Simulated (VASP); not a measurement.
# NdBeF2 (P-6m2) in VASP: relaxation of cell and atoms with PBE

Aim: the relaxation of cell and atoms of NdBeF2 with PBE.

Everything below comes from runs of VASP 6.6.1. Logs are shortened: lines on timing, memory, paths and dates and some standing lists are left out, and cuts for length are marked.

**1. The cell of the first run**

Symmetry: P-6m2, No. 187, hexagonal system. Conventional cell: a = 4.541 Å, b = 4.541 Å, c = 7.197 Å, α = 90.00°, β = 90.00°, γ = 120.00°. Within 3.5 Å of Nd (site symmetry -6m2) lie 3 Be at 2.62 Å and 6 F at 3.04 Å. Be (site symmetry -6m2) has 2 F at 1.53 Å within 2.0 Å. F (site symmetry 3m) has 1 Be at 1.53 Å within 2.0 Å.

The cell was generated, and may not be a known phase.

**2. Relaxation of cell and atoms, PBE**

Contents of INCAR:

```
PREC = Accurate
ENCUT = 600
EDIFF = 1E-7
ISMEAR = 0
SIGMA = 0.1
LREAL = False
LASPH = True
NELM = 200
ALGO = Normal
ISIF = 3
LWAVE = False
LCHARG = False
GGA = PE
IBRION = 2
NSW = 100
EDIFFG = -0.01
GGA_COMPAT = False
NELMIN = 4
LMAXMIX = 6
```

Contents of KPOINTS:

```
regular mesh
0
Gamma
  12 12 8
```

Contents of POSCAR:

```
NdBeF2
1.0
    4.5414361454      0.0000000000      0.0000000000
   -2.2707180727      3.9329990715      0.0000000000
    0.0000000000      0.0000000000      7.1969079139
Nd Be F
1 1 2
Direct
    0.3333333333      0.6666666667      0.0000000000
    0.6666666667      0.3333333333      0.0000000000
    0.6666666667      0.3333333333      0.2131511811
    0.6666666667      0.3333333333      0.7868488189
```

Potentials or basis: VASP PAW PBE potentials, release 64 (Nd_3, Be, F), 4f in core.

Launch:

```sh
$ cat potpaw_PBE.64/Nd_3/POTCAR potpaw_PBE.64/Be/POTCAR potpaw_PBE.64/F/POTCAR > POTCAR
$ mpirun -np 1 vasp_std > vasp.out
```

OUTCAR:

```text
PREC = Accurate
   ENCUT = 600
   EDIFF = 1E-7
   ISMEAR = 0
   LREAL = False
   LASPH = True
   NELM = 200
   ISIF = 3
   GGA = PE
   IBRION = 2
   NSW = 100
   EDIFFG = -0.01
   NELMIN = 4

 ion  position               nearest neighbor table
   1  0.333  0.667  0.000-   2 2.62   2 2.62   2 2.62
   2  0.667  0.333  0.000-   3 1.53   4 1.53   1 2.62   1 2.62   1 2.62
   3  0.667  0.333  0.213-   2 1.53
   4  0.667  0.333  0.787-   2 1.53

  LATTYP: Found a hexagonal cell.
 ALAT       =     4.5414361454
 C/A-ratio  =     1.5847207103

  Lattice vectors:

 A1 = (   4.5414361454,   0.0000000000,   0.0000000000)
 A2 = (  -2.2707180727,   3.9329990715,   0.0000000000)
 A3 = (   0.0000000000,   0.0000000000,   7.1969079139)

Analysis of symmetry for initial positions (statically):
=====================================================================
 Subroutine PRICEL returns:
 Original cell was already a primitive cell.

 Routine SETGRP: Setting up the symmetry group for a
 hexagonal supercell.

 Subroutine GETGRP returns: Found 12 space group operations
 (whereof 12 operations were pure point group operations)
 out of a pool of 24 trial point group operations.

The static configuration has the point symmetry D_3h.

Analysis of symmetry for dynamics (positions and initial velocities):
=====================================================================
 Subroutine PRICEL returns:
 Original cell was already a primitive cell.

 Routine SETGRP: Setting up the symmetry group for a
 hexagonal supercell.

 Subroutine GETGRP returns: Found 12 space group operations
 (whereof 12 operations were pure point group operations)
 out of a pool of 24 trial point group operations.

The dynamic configuration has the point symmetry D_3h.

 Subroutine INISYM returns: Found 12 space group operations
 (whereof 12 operations are pure point group operations),
 and found     1 'primitive' translations

----------------------------------------------------------------------------------------

                                     Primitive cell

  volume of cell :     128.5473

  direct lattice vectors                    reciprocal lattice vectors
     4.541436145  0.000000000  0.000000000     0.220194663  0.127129448  0.000000000
    -2.270718073  3.932999071  0.000000000     0.000000000  0.254258896  0.000000000
     0.000000000  0.000000000  7.196907914     0.000000000  0.000000000  0.138948561

  length of vectors
     4.541436145  4.541436145  7.196907914     0.254258896  0.254258896  0.138948561

  position of ions in fractional coordinates (direct lattice)
     0.333333333  0.666666667  0.000000000
     0.666666667  0.333333333  0.000000000
     0.666666667  0.333333333  0.213151181
     0.666666667  0.333333333  0.786848819

  ion indices of the primitive-cell ions
   primitive index   ion index
                 1           1
                 2           2
                 3           3
                 4           4

----------------------------------------------------------------------------------------

 KPOINTS: regular mesh

Automatic generation of k-mesh.
 Grid dimensions read from file:
 generate k-points for:   12   12    8

 Generating k-lattice:

  Cartesian coordinates                     Fractional coordinates (reciprocal lattice)
     0.018349555  0.010594121  0.000000000     0.083333333 -0.000000000  0.000000000
     0.000000000  0.021188241  0.000000000     0.000000000  0.083333333  0.000000000
     0.000000000  0.000000000  0.017368570     0.000000000  0.000000000  0.125000000

  Length of vectors
     0.021188241  0.021188241  0.017368570

  Shift w.r.t. Gamma in fractional coordinates (k-lattice)
     0.000000000  0.000000000  0.000000000

 Subroutine IBZKPT returns following result:
 ===========================================

 Found     95 irreducible k-points:

 Following reciprocal coordinates:
            Coordinates               Weight
  0.000000  0.000000  0.000000      1.000000
  0.083333  0.000000  0.000000      6.000000
  0.166667  0.000000  0.000000      6.000000
  0.250000 -0.000000  0.000000      6.000000
  0.333333 -0.000000  0.000000      6.000000
  0.416667  0.000000  0.000000      6.000000
[... 16 lines left out ...]
  0.250000 -0.000000  0.125000     12.000000
  0.333333 -0.000000  0.125000     12.000000
 [... further k-points ...]
   k-points           NKPTS =     95   k-points in BZ     NKDIM =     95   number of bands    NBANDS=     17
   number of dos      NEDOS =    301   number of ions     NIONS =      4
   total plane-waves  NPLWV =  77760
   dimension x,y,z NGX =    36 NGY =   36 NGZ =   60
   dimension x,y,z NGXF=    72 NGYF=   72 NGZF=  120
   ions per type =               1   1   2
   NGX,Y,Z   is equivalent  to a cutoff of  13.18, 13.18, 13.86 a.u.
   NGXF,Y,Z  is equivalent  to a cutoff of  26.36, 26.36, 27.72 a.u.
 SYSTEM =  unknown system
   PREC   = accura    normal or accurate (medium, high low for compatibility)
   ISTART =      0    job   : 0-new  1-cont  2-samecut
   ICHARG =      2    charge: 1-file 2-atom 10-const
   ISPIN  =      1    spin polarized calculation?
   LNONCOLLINEAR =      F non collinear calculations
   LSORBIT =      F    spin-orbit coupling
   LASPH  =      T    aspherical Exc in radial PAW
   ENCUT  =  600.0 eV  44.10 Ry    6.64 a.u.   9.07  9.07 14.37*2*pi/ulx,y,z
   NELM   =    200;   NELMIN=  4; NELMDL= -5     # of ELM steps
   EDIFF  = 0.1E-06   stopping-criterion for ELM
   LREAL  =      F    real-space projection
   EDIFFG = -.1E-01   stopping-criterion for IOM
   NSW    =    100    number of steps for IOM
   IBRION =      2    ionic relax: 0-MD 1-quasi-New 2-CG
   NFREE  =      1    steps in history (QN), initial steepest desc. (CG)
   ISIF   =      3    stress and relaxation
   ISYM   =      2    0-nonsym 1-usesym 2-fastsym
   POTIM  = 0.5000    time-step for ionic-motion
   TEBEG  =    0.0;   TEEND  =   0.0 temperature during run
   PSTRESS=    0.0 pullay stress
   NELECT =      27.0000    total number of electrons
   NUPDOWN=      -1.0000    fix difference up-down
   EMIN   =  10.00;   EMAX   =-10.00  energy-range for DOS
   EFERMI =   0.00;   METHOD = LEGACY
   ISMEAR =     0;   SIGMA  =   0.10  broadening in eV -4-tet -1-fermi 0-gaus
   EFERMI_NEDOS =   21; number of points for ismear=-14 and -15
   IALGO  =     38    algorithm
   IMIX   =      4    mixing-type and parameters
     AMIX     =   0.40;   BMIX     =  1.00
     AMIX_MAG =   1.60;   BMIX_MAG =  1.00
  volume/ion in A,a.u.               =      32.14       216.87
  Fermi-wavevector in a.u.,A,eV,Ry     =   0.973139  1.838967 12.884723  0.947000
  Thomas-Fermi vector in A             =   2.103495
   LORBIT       =      0    0 simple, 1 ext, 2 COOP (PROOUT), +10 PAW based schemes
   GGA     = PE    functional components
   LHFCALC =     F    Hartree Fock is set to
   AEXX    =    0.0000 exact exchange contribution
   IVDW    =     0    specifies the selected vdW correction
   LEPSILON=     F    determine dielectric tensor
   LRPA    =     F    only Hartree local field effects (RPA)
 conjugate gradient relaxation of ions
 non-spin polarized calculation
 Gauss-broadening in eV      SIGMA  =   0.10
  energy-cutoff  :      600.00
  volume of cell :      128.55
 maximum number of plane-waves:      4341
   NGX = 19   NGY = 19   NGZ = 29

--------------------------------------- Ionic step        1  -------------------------------------------

 number of electron      27.0000021 magnetization

 Free energy of the ion-electron system (eV)
  ---------------------------------------------------
  ext. energy  EPLUGINS =         0.00000000
  ---------------------------------------------------
  free energy    TOTEN  =       -16.90379755 eV

  energy without entropy =      -16.89042505  energy(sigma->0) =      -16.89711130

------------------------ aborting loop because EDIFF is reached ----------------------------------------

  FORCE on cell =-STRESS in cart. coord.  units (eV):
  Direction    XX          YY          ZZ          XY          YZ          ZX
  --------------------------------------------------------------------------------------
  -------------------------------------------------------------------------------------
  Total       -0.0592235     -0.0592235      0.1354915     -0.0000000      0.0000000      0.0000000
  in kB       -0.7381451     -0.7381451      1.6887277     -0.0000000      0.0000000      0.0000000
  external PRESSURE =       0.0708125 kB  Pullay stress =       0.0000000 kB
[... 95 lines left out ...]
  FREE ENERGIE OF THE ION-ELECTRON SYSTEM (eV)
  ---------------------------------------------------
  free  energy   TOTEN  =       -16.9041452534 eV

  energy  without entropy=      -16.8908036453  energy(sigma->0) =      -16.89747445

[... ionic steps 4 to 27 ...]

--------------------------------------- Ionic step       28  -------------------------------------------

 number of electron      27.0000014 magnetization

------------------------ aborting loop because EDIFF is reached ----------------------------------------

  FORCE on cell =-STRESS in cart. coord.  units (eV):
  Direction    XX          YY          ZZ          XY          YZ          ZX
  --------------------------------------------------------------------------------------
  -------------------------------------------------------------------------------------
  Total       -0.0423697     -0.0423697      0.0258336     -0.0000000      0.0000000      0.0000000
  in kB       -0.5834195     -0.5834195      0.3557218     -0.0000000      0.0000000      0.0000000
  external PRESSURE =      -0.2703724 kB  Pullay stress =       0.0000000 kB
[... 61 lines left out ...]
  energy  without entropy=      -16.8980512122  energy(sigma->0) =      -16.90416536

--------------------------------------- Ionic step       30  -------------------------------------------

 number of electron      27.0000015 magnetization

 Free energy of the ion-electron system (eV)
  ---------------------------------------------------
  ext. energy  EPLUGINS =         0.00000000
  ---------------------------------------------------
  free energy    TOTEN  =       -16.91033582 eV

  energy without entropy =      -16.89793415  energy(sigma->0) =      -16.90413499

 E-fermi :   0.9432     XC(G=0):  -6.5324

 val. band max:        0.9372828870   @ k =   0.3333   0.3333   0.5000
 cond. band min:       0.9488976788   @ k =   0.2500   0.0833   0.3750
 fundamental gap:      0.0116147918
 Fermi energy:         0.9432072683

 k-point     1 :       0.0000    0.0000    0.0000
  band No.  band energies     occupation
      1     -38.4488      2.00000
      2     -24.4694      2.00000
      3     -24.3904      2.00000
      4     -19.7832      2.00000
      5     -19.4237      2.00000
      6     -19.4237      2.00000
[... 9 lines left out ...]
     16       1.3171      0.00000
     17       2.7619      0.00000
[... 443 lines left out ...]
      1     -38.4446      2.00000
      2     -24.4591      2.00000
      3     -24.4095      2.00000
      4     -19.8009      2.00000
      5     -19.4674      2.00000
      6     -19.4525      2.00000
[... 9 lines left out ...]
     16       1.7478      0.00000
     17       1.9964      0.00000

 [... further k-points ...]

------------------------ aborting loop because EDIFF is reached ----------------------------------------

  FORCE on cell =-STRESS in cart. coord.  units (eV):
  Direction    XX          YY          ZZ          XY          YZ          ZX
  --------------------------------------------------------------------------------------
  -------------------------------------------------------------------------------------
  Total        0.0081037      0.0081037      0.0246744     -0.0000000     -0.0000000      0.0000000
  in kB        0.1118912      0.1118912      0.3406910     -0.0000000     -0.0000000      0.0000000
  external PRESSURE =       0.1881578 kB  Pullay stress =       0.0000000 kB
[... 19 lines left out ...]
  FREE ENERGIE OF THE ION-ELECTRON SYSTEM (eV)
  ---------------------------------------------------
  free  energy   TOTEN  =       -16.9103358203 eV

  energy  without entropy=      -16.8979341541  energy(sigma->0) =      -16.90413499

 reached required accuracy - stopping structural energy minimisation
```

Run time: 33 min. Hardware: 1 thread of Intel Xeon 6975P-C (Granite Rapids), shared host; peak memory 0.51 GiB.

What came out:

- Free energy: -16.9103 eV
- Relaxed volume: 29.01 Å³/atom
- Relaxed cell: a = 4.519 Å, b = 4.519 Å, c = 6.560 Å, α = 90.00°, β = 90.00°, γ = 120.00°
- Space group after relaxing (to 0.1 Å): P-6m2 (No. 187)
- Energy gained by relaxing: 1.6 meV/atom
- Ionic steps: 30
- Pressure after relaxing: 0.0 GPa
- Largest force after relaxing: 0.003 eV/Å
- Band gap on the k mesh: zero (an odd number of electrons rules out a gap without spin polarisation)

Forces in eV/Å, atoms in the order of the input:
```
Nd   0.000  0.000  0.000
Be   0.000  0.000  0.000
F    0.000  0.000  0.003
F    0.000  0.000 -0.003
```

Step by step:
| step | energy change (eV) | largest force (eV/Å) | pressure (GPa) | volume (Å³) |
| --- | --- | --- | --- | --- |
| 1 | 0.0000 | 0.0738 | 0.01 | 128.55 |
| 2 | -0.0003 | 0.0085 | -0.11 | 128.57 |
| 3 | -0.0003 | 0.0041 | -0.09 | 128.57 |
| 4 | -0.0005 | 0.0068 | -0.06 | 128.25 |
| 5 | -0.0007 | 0.0142 | 0.00 | 127.38 |
| 6 | -0.0008 | 0.0175 | 0.00 | 127.26 |
| 7 | -0.0011 | 0.0274 | 0.01 | 126.88 |
| 8 | -0.0016 | 0.0481 | 0.04 | 126.12 |
| 9 | -0.0023 | 0.0915 | 0.10 | 124.61 |
| 10 | -0.0025 | 0.1933 | 0.24 | 121.57 |
| 11 | -0.0025 | 0.1934 | 0.24 | 121.56 |
| 12 | -0.0025 | 0.1932 | 0.24 | 121.53 |
| 13 | -0.0025 | 0.1928 | 0.24 | 121.47 |
| 14 | -0.0026 | 0.1922 | 0.24 | 121.36 |
| 15 | -0.0028 | 0.1910 | 0.24 | 121.13 |
| 16 | -0.0031 | 0.1885 | 0.23 | 120.68 |
| 17 | -0.0035 | 0.1854 | 0.22 | 119.76 |
| 18 | -0.0039 | 0.1848 | 0.22 | 117.93 |
| 19 | -0.0016 | 0.2018 | 0.27 | 114.25 |
| 20 | -0.0033 | 0.2063 | 0.26 | 117.18 |
| 21 | -0.0041 | 0.1720 | 0.20 | 117.13 |
| 22 | -0.0057 | 0.0707 | 0.03 | 116.95 |
| 23 | -0.0049 | 0.1197 | -0.30 | 116.61 |
| 24 | -0.0060 | 0.0019 | -0.08 | 116.83 |
| 25 | -0.0060 | 0.0057 | -0.08 | 116.84 |
| 26 | -0.0061 | 0.0056 | -0.07 | 116.79 |
| 27 | -0.0062 | 0.0054 | -0.06 | 116.65 |
| 28 | -0.0065 | 0.0046 | -0.03 | 116.35 |
| 29 | -0.0065 | 0.0025 | 0.05 | 115.77 |
| 30 | -0.0065 | 0.0033 | 0.02 | 116.04 |

Final structure:
```
Nd Be F
1.0
     4.51933    0.00000    0.00000
    -2.25966    3.91385    0.00000
     0.00000    0.00000    6.56021
Nd Be F
1 1 2
Direct
  0.33333 0.66667 0.00000
  0.66667 0.33333 0.00000
  0.66667 0.33333 0.23456
  0.66667 0.33333 0.76544
```

Caveat: spin-orbit coupling is left out, which moves the levels of the heavy elements; the 4f electrons are frozen in the core, so they carry no moment and show no levels; an odd number of electrons without spin polarisation forces a metal; a magnetic or distorted state may lie lower; the run has no spin polarisation.
